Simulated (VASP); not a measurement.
Write the native input for VASP 6.6.1 that does the following.

```yaml
Task: relaxation of cell and atoms
Functional: LDA
Potentials_or_basis: VASP PAW LDA potentials, release 64 (Ga_d, S)
Cutoff: 600 eV
k_mesh: 6 × 6 × 2
Occupations: gaussian, width 0.03 eV
Spin: no spin polarisation
Further_INCAR_settings: LREAL = Auto; ALGO = Normal; EDIFF = 1e-06; IBRION = 2; EDIFFG = -0.01; NSW = 90; ISIF = 3
```

The structure of Ga2S3 lies in POSCAR:

```
Ga2S3
1.0
    6.4120000000      0.0000000000      0.0000000000
   -3.2060000000      5.5529548900      0.0000000000
    0.0000000000      0.0000000000     18.0500000000
Ga S
12 18
Direct
    0.3449000000      0.3571000000      0.2161500000
    0.9878000000      0.3449000000      0.3828166700
    0.6429000000      0.9878000000      0.5494833300
    0.6551000000      0.6429000000      0.7161500000
    0.0122000000      0.6551000000      0.8828166700
    0.3571000000      0.0122000000      0.0494833300
    0.6771000000      0.6666000000      0.3782700000
    0.0105000000      0.6771000000      0.5449366700
    0.3334000000      0.0105000000      0.7116033300
    0.3229000000      0.3334000000      0.8782700000
    0.9895000000      0.3229000000      0.0449366700
    0.6666000000      0.9895000000      0.2116033300
    0.3232000000      0.3350000000      0.3439300000
    0.9882000000      0.3232000000      0.5105966700
    0.6650000000      0.9882000000      0.6772633300
    0.6768000000      0.6650000000      0.8439300000
    0.0118000000      0.6768000000      0.0105966700
    0.3350000000      0.0118000000      0.1772633300
    0.0002000000      0.3353000000      0.1736300000
    0.6649000000      0.0002000000      0.3402966700
    0.6647000000      0.6649000000      0.5069633300
    0.9998000000      0.6647000000      0.6736300000
    0.3351000000      0.9998000000      0.8402966700
    0.3353000000      0.3351000000      0.0069633300
    0.6625000000      0.6682000000      0.1724600000
    0.9943000000      0.6625000000      0.3391266700
    0.3318000000      0.9943000000      0.5057933300
    0.3375000000      0.3318000000      0.6724600000
    0.0057000000      0.3375000000      0.8391266700
    0.6682000000      0.0057000000      0.0057933300
```

These files were run (other wordings do the same):

INCAR

```
PREC = Accurate
ENCUT = 600
EDIFF = 1E-6
ISMEAR = 0
SIGMA = 0.03
LREAL = Auto
LASPH = True
NELM = 80
ALGO = Normal
ISIF = 3
LWAVE = False
LCHARG = False
IBRION = 2
NSW = 90
EDIFFG = -0.01
KPAR = 8
```

KPOINTS

```
Automatic mesh
0
Gamma
  6 6 2
```

Potentials or basis: VASP PAW LDA potentials, release 64 (Ga_d, S).

Command:

```console
$ cat potpaw_LDA.64/Ga_d/POTCAR potpaw_LDA.64/S/POTCAR > POTCAR
$ mpirun -np 8 vasp_std > vasp.out
```

It gave:

* Relaxed volume: 20.42 Å³/atom
* Relaxed cell: a = 6.299 Å, b = 6.299 Å, c = 17.827 Å, α = 90.00°, β = 90.00°, γ = 120.00°
* Space group after relaxing (to 0.1 Å): P6_1 (No. 169)
* Energy gained by relaxing: 13.0 meV/atom
* Ionic steps: 34
* Pressure after relaxing: 0.0 GPa
* Largest force after relaxing: 0.009 eV/Å
* Band gap on the k mesh: 1.78 eV

It took 2 h on 8 MPI ranks on AMD EPYC 9R45 96-Core Processor (Zen 5), with other jobs on the host, peak memory 1.5 GiB a rank.
